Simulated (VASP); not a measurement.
# Nb (Fm-3m) in VASP: single point with PBE

Aim: the single point of Nb with PBE.

All numbers are computed with VASP 6.6.1; they aren't measurements. Logs are shortened: lines on timing, memory, paths and dates and some standing lists are left out, and cuts for length are marked.

## 1. The cell of the first run

The structure is cubic, space group Fm-3m (No. 225). The conventional cell has a = 4.220 Å, b = 4.220 Å, c = 4.220 Å, α = 90.00°, β = 90.00°, γ = 90.00°. Nb (site symmetry m-3m) has 12 Nb at 2.98 Å within 3.9 Å.

This isn't the form of Nb at room conditions, which is bcc.

## 2. Single point, PBE

File INCAR:

```
PREC     = Accurate       # precision mode
ENCUT    = 500            # plane-wave cutoff, eV
EDIFF    = 1E-6           # SCF threshold, eV
ISMEAR   = -1             # smearing method
SIGMA    = 0.1            # smearing width, eV
LREAL    = False          # projectors in reciprocal space
LASPH    = True           # aspherical terms in the spheres
NELM     = 120            # most SCF steps
ALGO     = Normal         # electronic algorithm
ISIF     = 2              # what is computed and relaxed
LWAVE    = False          # write WAVECAR
LCHARG   = False          # write CHGCAR
GGA      = PE             # functional
NBANDS   = 12             # bands
GGA_COMPAT= False
```

File KPOINTS:

```
Automatic mesh
0
Gamma
  16 16 16
```

File POSCAR:

```
Nb
1.0
    0.0000000000      2.1098274103      2.1098274103
    2.1098274103      0.0000000000      2.1098274103
    2.1098274103      2.1098274103      0.0000000000
Nb
1
Direct
    0.0000000000      0.0000000000      0.0000000000
```

Potentials or basis: VASP PAW PBE potentials, release 64 (Nb_sv).

On the command line:

```console
cat potpaw_PBE.64/Nb_sv/POTCAR > POTCAR
mpirun -np 1 vasp_std > vasp.out
```

OUTCAR:

```text
PREC = Accurate
   ENCUT = 500
   EDIFF = 1E-6
   ISMEAR = -1
   LREAL = False
   LASPH = True
   NELM = 120
   ISIF = 2
   GGA = PE

 ion  position               nearest neighbor table
   1  0.000  0.000  0.000-

  LATTYP: Found a face centered cubic cell.
 ALAT       =     4.2196548206

  Lattice vectors:

 A1 = (   0.0000000000,   2.1098274103,   2.1098274103)
 A2 = (   2.1098274103,   0.0000000000,   2.1098274103)
 A3 = (   2.1098274103,   2.1098274103,   0.0000000000)

Analysis of symmetry for initial positions (statically):
=====================================================================
 Subroutine PRICEL returns:
 Original cell was already a primitive cell.

 Routine SETGRP: Setting up the symmetry group for a
 face centered cubic supercell.

 Subroutine GETGRP returns: Found 48 space group operations
 (whereof 48 operations were pure point group operations)
 out of a pool of 48 trial point group operations.

The static configuration has the point symmetry O_h .

Analysis of symmetry for dynamics (positions and initial velocities):
=====================================================================
 Subroutine PRICEL returns:
 Original cell was already a primitive cell.

 Routine SETGRP: Setting up the symmetry group for a
 face centered cubic supercell.

 Subroutine GETGRP returns: Found 48 space group operations
 (whereof 48 operations were pure point group operations)
 out of a pool of 48 trial point group operations.

The dynamic configuration has the point symmetry O_h .

 Subroutine INISYM returns: Found 48 space group operations
 (whereof 48 operations are pure point group operations),
 and found     1 'primitive' translations

----------------------------------------------------------------------------------------

                                     Primitive cell

  volume of cell :      18.7833

  direct lattice vectors                    reciprocal lattice vectors
     0.000000000  2.109827410  2.109827410    -0.236986209  0.236986209  0.236986209
     2.109827410  0.000000000  2.109827410     0.236986209 -0.236986209  0.236986209
     2.109827410  2.109827410  0.000000000     0.236986209  0.236986209 -0.236986209

  length of vectors
     2.983746538  2.983746538  2.983746538     0.410472155  0.410472155  0.410472155

  position of ions in fractional coordinates (direct lattice)
     0.000000000  0.000000000  0.000000000

  ion indices of the primitive-cell ions
   primitive index   ion index
                 1           1

----------------------------------------------------------------------------------------

 KPOINTS: Automatic mesh

Automatic generation of k-mesh.
 Grid dimensions read from file:
 generate k-points for:   16   16   16

 Generating k-lattice:

  Cartesian coordinates                     Fractional coordinates (reciprocal lattice)
    -0.014811638  0.014811638  0.014811638     0.062500000  0.000000000  0.000000000
     0.014811638 -0.014811638  0.014811638     0.000000000  0.062500000  0.000000000
     0.014811638  0.014811638 -0.014811638     0.000000000  0.000000000  0.062500000

  Length of vectors
     0.025654510  0.025654510  0.025654510

  Shift w.r.t. Gamma in fractional coordinates (k-lattice)
     0.000000000  0.000000000  0.000000000

 Subroutine IBZKPT returns following result:
 ===========================================

 Found    145 irreducible k-points:

 Following reciprocal coordinates:
            Coordinates               Weight
  0.000000  0.000000  0.000000      1.000000
  0.062500  0.000000  0.000000      8.000000
  0.125000  0.000000  0.000000      8.000000
  0.187500  0.000000  0.000000      8.000000
  0.250000  0.000000  0.000000      8.000000
  0.312500  0.000000  0.000000      8.000000
[... 16 lines left out ...]
 -0.125000  0.062500  0.000000     24.000000
 -0.062500  0.062500  0.000000     12.000000
 [... further k-points ...]
   k-points           NKPTS =    145   k-points in BZ     NKDIM =    145   number of bands    NBANDS=     12
   number of dos      NEDOS =    301   number of ions     NIONS =      1
   total plane-waves  NPLWV =  13824
   dimension x,y,z NGX =    24 NGY =   24 NGZ =   24
   dimension x,y,z NGXF=    48 NGYF=   48 NGZF=   48
   ions per type =               1
   NGX,Y,Z   is equivalent  to a cutoff of  13.37, 13.37, 13.37 a.u.
   NGXF,Y,Z  is equivalent  to a cutoff of  26.74, 26.74, 26.74 a.u.
 SYSTEM =  unknown system
   PREC   = accura    normal or accurate (medium, high low for compatibility)
   ISTART =      0    job   : 0-new  1-cont  2-samecut
   ICHARG =      2    charge: 1-file 2-atom 10-const
   ISPIN  =      1    spin polarized calculation?
   LNONCOLLINEAR =      F non collinear calculations
   LSORBIT =      F    spin-orbit coupling
   LASPH  =      T    aspherical Exc in radial PAW
   ENCUT  =  500.0 eV  36.75 Ry    6.06 a.u.   5.44  5.44  5.44*2*pi/ulx,y,z
   NELM   =    120;   NELMIN=  2; NELMDL= -5     # of ELM steps
   EDIFF  = 0.1E-05   stopping-criterion for ELM
   LREAL  =      F    real-space projection
   EDIFFG = 0.1E-04   stopping-criterion for IOM
   NSW    =      0    number of steps for IOM
   IBRION =     -1    ionic relax: 0-MD 1-quasi-New 2-CG
   NFREE  =      0    steps in history (QN), initial steepest desc. (CG)
   ISIF   =      2    stress and relaxation
   ISYM   =      2    0-nonsym 1-usesym 2-fastsym
   POTIM  = 0.5000    time-step for ionic-motion
   TEBEG  =    0.0;   TEEND  =   0.0 temperature during run
   PSTRESS=    0.0 pullay stress
   NELECT =      13.0000    total number of electrons
   NUPDOWN=      -1.0000    fix difference up-down
   EMIN   =  10.00;   EMAX   =-10.00  energy-range for DOS
   EFERMI =   0.00;   METHOD = LEGACY
   ISMEAR =    -1;   SIGMA  =   0.10  broadening in eV -4-tet -1-fermi 0-gaus
   EFERMI_NEDOS =   21; number of points for ismear=-14 and -15
   IALGO  =     38    algorithm
   IMIX   =      4    mixing-type and parameters
     AMIX     =   0.40;   BMIX     =  1.00
     AMIX_MAG =   1.60;   BMIX_MAG =  1.00
  volume/ion in A,a.u.               =      18.78       126.76
  Fermi-wavevector in a.u.,A,eV,Ry     =   1.448102  2.736515 28.531391  2.096998
  Thomas-Fermi vector in A             =   2.565981
   LORBIT       =      0    0 simple, 1 ext, 2 COOP (PROOUT), +10 PAW based schemes
   GGA     = PE    functional components
   LHFCALC =     F    Hartree Fock is set to
   AEXX    =    0.0000 exact exchange contribution
   IVDW    =     0    specifies the selected vdW correction
   LEPSILON=     F    determine dielectric tensor
   LRPA    =     F    only Hartree local field effects (RPA)
 non-spin polarized calculation
  energy-cutoff  :      500.00
  volume of cell :       18.78
 maximum number of plane-waves:       531
 NGX is ok and might be reduce to    24

 number of electron      13.0000001 magnetization

 Free energy of the ion-electron system (eV)
  ---------------------------------------------------
  ext. energy  EPLUGINS =         0.00000000
  ---------------------------------------------------
  free energy    TOTEN  =        -9.91815145 eV

  energy without entropy =       -9.86766400  energy(sigma->0) =       -9.89290773

 E-fermi :  10.9611     XC(G=0): -12.2874

 val. band max:       10.9488334988   @ k =  -0.4375   0.3125   0.0625
 cond. band min:      10.9729558411   @ k =  -0.3125   0.5000   0.1875
 fundamental gap:      0.0241223423
 Fermi energy:        10.9610556363

 k-point     1 :       0.0000    0.0000    0.0000
  band No.  band energies     occupation
      1     -43.8362      2.00000
      2     -19.2257      2.00000
      3     -19.2257      2.00000
      4     -19.2257      2.00000
      5       4.7313      2.00000
      6      11.0606      0.53987
      7      11.0606      0.53987
      8      11.0606      0.53987
      9      13.6518      0.00000
     10      13.6518      0.00000
     11      22.7726      0.00000
     12      27.5477      0.00000

 k-point     2 :       0.0625    0.0000    0.0000
  band No.  band energies     occupation
      1     -43.8289      2.00000
      2     -19.2737      2.00000
      3     -19.2316      2.00000
      4     -19.2316      2.00000
      5       4.8774      2.00000
      6      10.9468      1.07120
      7      11.1280      0.31702
      8      11.1280      0.31701
      9      13.5919      0.00000
     10      13.5919      0.00000
     11      23.0665      0.00000
     12      26.9189      0.00000

 k-point     3 :       0.1250    0.0000    0.0000
  band No.  band energies     occupation
      1     -43.8084      2.00000
      2     -19.4093      2.00000
      3     -19.2485      2.00000
      4     -19.2485      2.00000
      5       5.2914      2.00000
      6      10.6660      1.90061
      7      11.2954      0.06825
      8      11.2954      0.06825
      9      13.4682      0.00000
     10      13.4682      0.00000
     11      23.8288      0.00000
     12      25.7706      0.00000
[... 286 lines left out ...]
 k-point    23 :      -0.1250    0.0625    0.0000
  band No.  band energies     occupation
      1     -43.7933      2.00000
      2     -19.4891      2.00000
      3     -19.2930      2.00000
      4     -19.2470      2.00000
      5       5.5971      2.00000
      6      10.4509      1.98790
      7      11.4190      0.02031
      8      11.4226      0.01961
      9      13.1138      0.00000
     10      13.7091      0.00000
     11      24.3553      0.00000
     12      25.4454      0.00000

 k-point    24 :      -0.0625    0.0625    0.0000
  band No.  band energies     occupation
      1     -43.8173      2.00000
      2     -19.3410      2.00000
      3     -19.2590      2.00000
      4     -19.2333      2.00000
      5       5.1132      2.00000
      6      10.7552      1.77356
      7      11.2230      0.13575
      8      11.2628      0.09326
      9      13.3607      0.00000
     10      13.6545      0.00000
     11      23.5283      0.00000
     12      26.3586      0.00000

 [... further k-points ...]

------------------------ aborting loop because EDIFF is reached ----------------------------------------

  FORCE on cell =-STRESS in cart. coord.  units (eV):
  Direction    XX          YY          ZZ          XY          YZ          ZX
  --------------------------------------------------------------------------------------
  -------------------------------------------------------------------------------------
  Total       -0.0438750     -0.0438750     -0.0438750      0.0000000      0.0000000     -0.0000000
  in kB       -3.7424574     -3.7424574     -3.7424574      0.0000000      0.0000000     -0.0000000
  external PRESSURE =      -3.7424574 kB  Pullay stress =       0.0000000 kB

 VOLUME and BASIS-vectors are now :
 -----------------------------------------------------------------------------
  energy-cutoff  :      500.00
  volume of cell :       18.78
      direct lattice vectors                 reciprocal lattice vectors
     0.000000000  2.109827410  2.109827410    -0.236986209  0.236986209  0.236986209
     2.109827410  0.000000000  2.109827410     0.236986209 -0.236986209  0.236986209
     2.109827410  2.109827410  0.000000000     0.236986209  0.236986209 -0.236986209

 POSITION                                       TOTAL-FORCE (eV/Angst)
 -----------------------------------------------------------------------------------
      0.00000      0.00000      0.00000        -0.000000     -0.000000     -0.000000
 -----------------------------------------------------------------------------------
    total drift:                               -0.000000      0.000000     -0.000000

  FREE ENERGIE OF THE ION-ELECTRON SYSTEM (eV)
  ---------------------------------------------------
  free  energy   TOTEN  =        -9.9181514511 eV

  energy  without entropy=       -9.8676640002  energy(sigma->0) =       -9.89290773
```

Wall time 34 s (1 thread of Intel Xeon (Emerald Rapids), shared host); peak memory 0.16 GiB.

What came out:

```
Free energy            : -9.9182 eV
Pressure               : -0.4 GPa
Band gap on the k mesh : zero (an odd number of electrons rules out a gap without spin polarisation)
```

The gap in the log of VASP goes by the Fermi energy; the results here count the filled bands.